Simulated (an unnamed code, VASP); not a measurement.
One calculation of LaB6, two programs

```
La B
1.0
     4.15234    0.00000    0.00000
     0.00000    4.15234    0.00000
     0.00000    0.00000    4.15234
La B
1 6
Direct
  0.00000 0.00000 0.00000
  0.20008 0.50000 0.50000
  0.79992 0.50000 0.50000
  0.50000 0.50000 0.20008
  0.50000 0.50000 0.79992
  0.50000 0.20008 0.50000
  0.50000 0.84809 0.50000
```

Alike in both runs: task single point; functional r2SCAN; k mesh 8 × 8 × 8; occupations gaussian, width 0.05 eV; no spin polarisation.

|  | VASP | unnamed code |
| --- | --- | --- |
| version | VASP 6.6.1 | unnamed code |
| potentials or method | VASP PAW PBE potentials, release 64 (La, B) | scalar-relativistic, plane waves, PAW |
| plane-wave cutoff (eV) | 520 | 500 |
| valence electrons in the cell | 29 | 29 |

|  | VASP | unnamed code | unnamed code less VASP |
| --- | --- | --- | --- |
| gap on the k mesh at the Fermi level (eV) | none | none | - |
| pressure (GPa) | 1.5 | 1.6 | +0.08 |
| traceless stress, the component that is largest in VASP (GPa) | 3.20 | 3.21 | +0.017 |
| rms of the force components (eV/Å) | 2.203 | 2.199 | -0.0038 |

VASP's potentials were made for PBE, not for r2SCAN. Atom by atom the forces differ by 0.005 eV/Å (rms over components). A gap of «none» marks a metal or a gap that the smearing closes.

Neither program's run includes spin-orbit coupling.

Cost of the runs:

|  | VASP | unnamed code |
| --- | --- | --- |
| wall time | not given | 9.6 s |
| run on | 1 core | 4 threads |
| processor | Intel Xeon 6975P-C (Granite Rapids) | Arm Neoverse V2 |
| launch command | `mpirun -np 1 vasp_std > vasp.out` | `dft run input.yaml --threads 4 --pin off --max-ram 8192MiB --backend cpu --events-out ev --progress --plain --runs-dir out` |

Each time is that of a single run on a shared host, so it is rough. A time includes anything else that the run computed. The unnamed code was a development build.
